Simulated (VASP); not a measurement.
# Ti6Ge (I4/mmm) in VASP: single point with PBE

Aim: the single point of Ti6Ge with PBE.

Everything below comes from runs of VASP 6.6.1. Logs are shortened: lines on timing, memory, paths and dates and some standing lists are left out, and cuts for length are marked.

## (1) The cell of the first run

The typed cell holds 7 atoms: a = 5.803 Å, b = 5.803 Å, c = 5.803 Å, α = 109.50°, β = 109.50°, γ = 109.42°.

The cell was generated, and may not be a known phase.

## (2) Single point, PBE

File INCAR:

```
SYSTEM = Ti6Ge
PREC = Accurate ; ENCUT = 500
EDIFF = 1E-6 ; ISMEAR = 0
SIGMA = 0.2 ; LREAL = .False.
LASPH = .True. ; NELM = 120
ALGO = Normal ; ISIF = 2
LWAVE = .False. ; LCHARG = .False.
GGA = PE ; NBANDS = 52
GGA_COMPAT = .False.
```

File KPOINTS:

```
Automatic mesh
0
Gamma
  4 4 4
  0 0 0
```

File POSCAR:

```
Ti6Ge
1.0
   -3.3493911059      3.3493911059      3.3526719084
    3.3493911059     -3.3493911059      3.3526719084
    3.3493911059      3.3493911059     -3.3526719084
Ti Ge
6 1
Direct
    0.0000000000      0.6473049249      0.6473049249
    0.0000000000      0.3526950751      0.3526950751
    0.6472109992      0.6472109992      0.0000000000
    0.3527890008      0.3527890008      0.0000000000
    0.6473049249      0.0000000000      0.6473049249
    0.3526950751      0.0000000000      0.3526950751
    0.0000000000      0.0000000000      0.0000000000
```

Potentials or basis: VASP PAW PBE potentials, release 64 (Ti_sv, Ge_d).

Started as:

```
$ cat potpaw_PBE.64/Ti_sv/POTCAR potpaw_PBE.64/Ge_d/POTCAR > POTCAR
$ mpirun -np 1 vasp_std > vasp.out
```

OUTCAR:

```text
SYSTEM = Ti6Ge
   PREC = Accurate
   ENCUT = 500
   EDIFF = 1E-6
   ISMEAR = 0
   LREAL = .False.
   LASPH = .True.
   NELM = 120
   ISIF = 2
   GGA = PE

 ion  position               nearest neighbor table
   1  0.000  0.647  0.647-   2 1.97   7 2.36
   2  0.000  0.353  0.353-   1 1.97   7 2.36
   3  0.647  0.647  0.000-   4 1.97   7 2.37
   4  0.353  0.353  0.000-   3 1.97   7 2.37
   5  0.647  0.000  0.647-   6 1.97   7 2.36
   6  0.353  0.000  0.353-   5 1.97   7 2.36
   7  0.000  0.000  0.000-   1 2.36   2 2.36   5 2.36   6 2.36   3 2.37   4 2.37

  LATTYP: Found a body centered tetragonal cell.
 ALAT       =     6.6987822118
 C/A-ratio  =     1.0009795221

  Lattice vectors:

 A1 = (  -3.3493911059,   3.3493911059,   3.3526719084)
 A2 = (   3.3493911059,  -3.3493911059,   3.3526719084)
 A3 = (   3.3493911059,   3.3493911059,  -3.3526719084)

Analysis of symmetry for initial positions (statically):
=====================================================================
 Subroutine PRICEL returns:
 Original cell was already a primitive cell.

 Routine SETGRP: Setting up the symmetry group for a
 body centered tetragonal supercell.

 Subroutine GETGRP returns: Found 16 space group operations
 (whereof 16 operations were pure point group operations)
 out of a pool of 16 trial point group operations.

The static configuration has the point symmetry D_4h.

Analysis of symmetry for dynamics (positions and initial velocities):
=====================================================================
 Subroutine PRICEL returns:
 Original cell was already a primitive cell.

 Routine SETGRP: Setting up the symmetry group for a
 body centered tetragonal supercell.

 Subroutine GETGRP returns: Found 16 space group operations
 (whereof 16 operations were pure point group operations)
 out of a pool of 16 trial point group operations.

The dynamic configuration has the point symmetry D_4h.

 Subroutine INISYM returns: Found 16 space group operations
 (whereof 16 operations are pure point group operations),
 and found     1 'primitive' translations

----------------------------------------------------------------------------------------

                                     Primitive cell

  volume of cell :     150.4467

  direct lattice vectors                    reciprocal lattice vectors
[... 87 lines left out ...]
   EDIFFG = 0.1E-04   stopping-criterion for IOM
   NSW    =      0    number of steps for IOM
   IBRION =     -1    ionic relax: 0-MD 1-quasi-New 2-CG
   NFREE  =      0    steps in history (QN), initial steepest desc. (CG)
   ISIF   =      2    stress and relaxation
   ISYM   =      2    0-nonsym 1-usesym 2-fastsym
   POTIM  = 0.5000    time-step for ionic-motion
   TEBEG  =    0.0;   TEEND  =   0.0 temperature during run
   PSTRESS=    0.0 pullay stress
   NELECT =      86.0000    total number of electrons
   NUPDOWN=      -1.0000    fix difference up-down
   EMIN   =  10.00;   EMAX   =-10.00  energy-range for DOS
   EFERMI =   0.00;   METHOD = LEGACY
   ISMEAR =     0;   SIGMA  =   0.20  broadening in eV -4-tet -1-fermi 0-gaus
   EFERMI_NEDOS =   21; number of points for ismear=-14 and -15
   IALGO  =     38    algorithm
   IMIX   =      4    mixing-type and parameters
     AMIX     =   0.40;   BMIX     =  1.00
     AMIX_MAG =   1.60;   BMIX_MAG =  1.00
  volume/ion in A,a.u.               =      21.49       145.04
  Fermi-wavevector in a.u.,A,eV,Ry     =   1.358668  2.567510 25.116071  1.845979
  Thomas-Fermi vector in A             =   2.485482
   LORBIT       =      0    0 simple, 1 ext, 2 COOP (PROOUT), +10 PAW based schemes
   GGA     = PE    functional components
   LHFCALC =     F    Hartree Fock is set to
   AEXX    =    0.0000 exact exchange contribution
   IVDW    =     0    specifies the selected vdW correction
   LEPSILON=     F    determine dielectric tensor
   LRPA    =     F    only Hartree local field effects (RPA)
 non-spin polarized calculation
 Gauss-broadening in eV      SIGMA  =   0.20
  energy-cutoff  :      500.00
  volume of cell :      150.45
 maximum number of plane-waves:      3884
   NGX = 21   NGY = 21   NGZ = 21

 number of electron      85.9999989 magnetization

 Free energy of the ion-electron system (eV)
  ---------------------------------------------------
  ext. energy  EPLUGINS =         0.00000000
  ---------------------------------------------------
  free energy    TOTEN  =       -44.82207706 eV

  energy without entropy =      -44.67482347  energy(sigma->0) =      -44.74845026

 E-fermi :   5.8220     XC(G=0): -10.2298

 val. band max:        5.7964469968   @ k =  -0.2500  -0.2500   0.2500
 cond. band min:       5.8286570535   @ k =   0.5000   0.5000   0.0000
 fundamental gap:      0.0322100567
 Fermi energy:         5.8219756550

 k-point     1 :       0.0000    0.0000    0.0000
  band No.  band energies     occupation
      1     -51.2918      2.00000
      2     -51.2754      2.00000
      3     -51.2748      2.00000
      4     -50.3858      2.00000
      5     -50.3825      2.00000
      6     -50.3825      2.00000
[... 704 lines left out ...]
     51       7.1457      0.00000
     52       7.1671      0.00000

------------------------ aborting loop because EDIFF is reached ----------------------------------------

  FORCE on cell =-STRESS in cart. coord.  units (eV):
  Direction    XX          YY          ZZ          XY          YZ          ZX
  --------------------------------------------------------------------------------------
  -------------------------------------------------------------------------------------
  Total        1.1862809      1.1862809      1.0221322      0.0000000      0.0000000      0.0000000
  in kB       12.6332571     12.6332571     10.8851620      0.0000000      0.0000000      0.0000000
  external PRESSURE =      12.0505587 kB  Pullay stress =       0.0000000 kB

 VOLUME and BASIS-vectors are now :
 -----------------------------------------------------------------------------
  energy-cutoff  :      500.00
  volume of cell :      150.45
      direct lattice vectors                 reciprocal lattice vectors
    -3.349391106  3.349391106  3.352671908     0.000000000  0.149280865  0.149134784
     3.349391106 -3.349391106  3.352671908     0.149280865  0.000000000  0.149134784
     3.349391106  3.349391106 -3.352671908     0.149280865  0.149280865  0.000000000

 POSITION                                       TOTAL-FORCE (eV/Angst)
 -----------------------------------------------------------------------------------
      4.33615      0.00000      0.00000         0.469034      0.000000      0.000000
      2.36263      0.00000      0.00000        -0.469034      0.000000     -0.000000
      0.00000      0.00000      4.33977        -0.000000      0.000000      0.490223
      0.00000      0.00000      2.36557        -0.000000      0.000000     -0.490223
      0.00000      4.33615      0.00000        -0.000000      0.469034      0.000000
      0.00000      2.36263      0.00000        -0.000000     -0.469034     -0.000000
      0.00000      0.00000      0.00000        -0.000000      0.000000     -0.000000
 -----------------------------------------------------------------------------------
    total drift:                                0.000000      0.000000     -0.000000

  FREE ENERGIE OF THE ION-ELECTRON SYSTEM (eV)
  ---------------------------------------------------
  free  energy   TOTEN  =       -44.8220770563 eV

  energy  without entropy=      -44.6748234691  energy(sigma->0) =      -44.74845026
```

OSZICAR:

```text
N       E                     dE             d eps       ncg     rms          rms(c)
DAV:   1     0.119099247995E+04    0.11910E+04   -0.43308E+04  1500   0.259E+03
DAV:   2     0.148821419366E+03   -0.10422E+04   -0.10236E+04  1352   0.778E+02
DAV:   3    -0.205918007266E+02   -0.16941E+03   -0.16549E+03  1788   0.237E+02
DAV:   4    -0.473126276084E+02   -0.26721E+02   -0.26393E+02  2400   0.837E+01
DAV:   5    -0.496160135151E+02   -0.23034E+01   -0.22833E+01  2112   0.194E+01    0.244E+01
DAV:   6    -0.452078047090E+02    0.44082E+01   -0.25169E+01  1892   0.336E+01    0.867E+00
DAV:   7    -0.448608588261E+02    0.34695E+00   -0.30902E+00  2072   0.114E+01    0.530E+00
DAV:   8    -0.448720444206E+02   -0.11186E-01   -0.92615E-01  1920   0.659E+00    0.253E+00
DAV:   9    -0.448292796436E+02    0.42765E-01   -0.75772E-01  2128   0.408E+00    0.136E+00
DAV:  10    -0.448200509325E+02    0.92287E-02   -0.76229E-02  2104   0.169E+00    0.476E-01
DAV:  11    -0.448221229900E+02   -0.20721E-02   -0.91213E-03  1944   0.673E-01    0.736E-02
DAV:  12    -0.448220803503E+02    0.42640E-04   -0.93613E-04  1924   0.275E-01    0.447E-02
DAV:  13    -0.448220783533E+02    0.19971E-05   -0.11370E-04  2016   0.749E-02    0.142E-02
DAV:  14    -0.448220771869E+02    0.11664E-05   -0.12124E-05  1892   0.307E-02    0.465E-03
DAV:  15    -0.448220770563E+02    0.13055E-06   -0.10457E-06   944   0.990E-03
   1 F= -.44822077E+02 E0= -.44748450E+02  d E =-.147254E+00
```

stdout:

```text
POSCAR found type information on POSCAR TiGe
 POSCAR found :  2 types and       7 ions
 scaLAPACK will be used
 LDA part: xc-table for (Slater+PW92), standard interpolation
 POSCAR, INCAR and KPOINTS ok, starting setup
 FFT: planning ... GRIDC
 FFT: planning ... GRID_SOFT
 FFT: planning ... GRID
 WAVECAR not read
 entering main loop
```

Wall time 2.4 min (1 thread of Intel Xeon (Emerald Rapids), shared host); peak memory 0.29 GiB.

What came out:

```yaml
Free_energy: -44.8221 eV
Pressure: 1.2 GPa
Largest_force: 0.490 eV/Å
Band_gap_on_the_k_mesh: zero (bands 43 and 44 overlap by 0.05 eV)
```

Forces in eV/Å, atoms in the order of the input:
```
Ti   0.469  0.000  0.000
Ti  -0.469  0.000  0.000
Ti   0.000  0.000  0.490
Ti   0.000  0.000 -0.490
Ti   0.000  0.469  0.000
Ti   0.000 -0.469  0.000
Ge   0.000  0.000  0.000
```

Caveat: atoms lie so close that the PAW spheres overlap strongly, which falsifies energies and pressures.

The gap in the log of VASP goes by the Fermi energy; the results here count the filled bands.